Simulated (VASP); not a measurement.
Os, 1 atom in the cell. The structure is cubic, space group Im-3m (No. 229). The conventional cell has a = 3.037 Å, b = 3.037 Å, c = 3.037 Å, α = 90.00°, β = 90.00°, γ = 90.00°. Os (site symmetry m-3m) has 14 Os at 2.63 to 3.04 Å within 3.5 Å. This isn't the form of Os at room conditions, which is hcp.

| Item | Value |
| --- | --- |
| Program | VASP 6.6.1 |
| Task | single point |
| Functional | LDA |
| Potentials or basis | VASP PAW LDA potentials, release 64 (Os) |
| Cutoff | 600 eV |
| k mesh | 8 × 8 × 8 |
| Occupations | gaussian, width 0.1 eV |
| Spin | no spin polarisation |
| Dipole correction | no |
| Further INCAR settings | ALGO = Normal; EDIFF = 1e-06; NBANDS = 10 |

Potentials or basis: VASP PAW LDA potentials, release 64 (Os).

The run is started by

```bash
$ cat potpaw_LDA.64/Os/POTCAR > POTCAR
$ mpirun -np 1 vasp_std > vasp.out
```

Hardware: 1 thread of Intel Xeon 8259CL, on a shared host.

Question: Estimate the wall time of this run.

Answer: It took 4.2 s on 1 thread of Intel Xeon 8259CL, with other jobs on the host, peak memory 0.13 GiB. Counts: scf iterations 11, k points 29.
